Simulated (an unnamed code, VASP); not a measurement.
**One calculation of Ni, two programs**

File POSCAR:

```
Ni
1.0
    0.0000000000      1.7692000000      1.7692000000
    1.7692000000      0.0000000000      1.7692000000
    3.5384000000      3.5384000000      0.0000000000
Ni
2
Direct
    0.0000000000      0.0000000000      0.0000000000
    0.0000000000      0.0000000000      0.5000000000
```

INCAR.step1

```
SYSTEM = Ni
  ALGO = Normal
  EDIFF = 1E-5
  ENCUT = 660
  GGA = PE
  GGA_COMPAT = .FALSE.
  ISMEAR = -1
  ISPIN = 2
  LASPH = .TRUE.
  LCHARG = .FALSE.
  LMAXMIX = 4
  LREAL = .FALSE.
  LWAVE = .TRUE.
  MAGMOM = 2 2
  NBANDS = 21
  NELM = 200
  PREC = Accurate
  SIGMA = 0.05
```

Contents of INCAR.step2:

```
SYSTEM = Ni
  ALGO = Normal
  EDIFF = 1E-6
  ENCUT = 660
  GGA_COMPAT = .FALSE.
  ISIF = 2
  ISMEAR = -1
  ISPIN = 2
  ISTART = 1
  LASPH = .TRUE.
  LCHARG = .FALSE.
  LMAXMIX = 4
  LMIXTAU = .TRUE.
  LORBIT = 11
  LREAL = .FALSE.
  LWAVE = .FALSE.
  MAGMOM = 2 2
  METAGGA = R2SCAN
  NBANDS = 21
  NELM = 200
  PREC = Accurate
  SIGMA = 0.05
```

Contents of KPOINTS:

```
k-points
0
G
  14 14 7
  0 0 0
```

Input for the unnamed code:

```yaml
crystal:
  lattice:
    - [0.0, 1.7692, 1.7692]
    - [1.7692, 0.0, 1.7692]
    - [3.5384, 3.5384, 0.0]
  atoms:
    - { symbol: Ni, position: [0.0, 0.0, 0.0], spin: 2.0 }
    - { symbol: Ni, position: [0.0, 0.0, 0.5], spin: 2.0 }
magnetization:
  spin_polarized: true
hamiltonian:
  xc: r2scan
  pseudopotentials: { kind: paw }
basis:
  ecutwfc: 500
kpoints:
  mp_grid: { grid: [14, 14, 7] }
scf:
  occupations: { method: fermi_dirac, width: 0.05 }
  lower_state_search: standard
output:
  forces: true
  stress: true
```

Alike in both runs: task single point; functional r2SCAN; k mesh 14 × 14 × 7; occupations fermi-dirac, width 0.05 eV; collinear spin.

|  | VASP | unnamed code |
| --- | --- | --- |
| version | VASP 6.6.1 | unnamed code |
| potentials or method | VASP PAW PBE potentials, release 64 (Ni) | PAW, plane waves, scalar-relativistic |
| plane-wave cutoff (eV) | 660 | 500 |
| valence electrons in the cell | 20 | 36 |

|  | VASP | unnamed code | unnamed code less VASP |
| --- | --- | --- | --- |
| pressure (GPa) | -9.6 | -9.8 | -0.19 |
| net moment per atom (μB) | 0.75 | 0.76 | +0.009 |
| size of the moment on the site where the two differ most (μB) | 0.78 | 0.83 | +0.054 |

VASP's potentials were made for PBE, not for r2SCAN. Site moments also hang on the region over which each program counts them. VASP's potentials hold 20 valence electrons a cell and the unnamed code's 36, so a difference there can come from the potentials and not from the codes. The unnamed code's warnings: stability check not made.

Time and hardware:

|  | unnamed code | VASP |
| --- | --- | --- |
| wall time | 22 s | not given |
| run on | 2 threads | 1 core |
| processor | Arm Neoverse V1 | virtual AMD Turin |
| launch command | `dft run input.yaml --threads 2 --pin off --max-ram 5120MiB --backend cpu --events-out ev --progress --plain --runs-dir out` | `mpirun -np 1 vasp_std > vasp.out` |

Each run was timed once on a shared host, so it is rough. A run may also have computed things that aren't shown. The unnamed code was a development build.
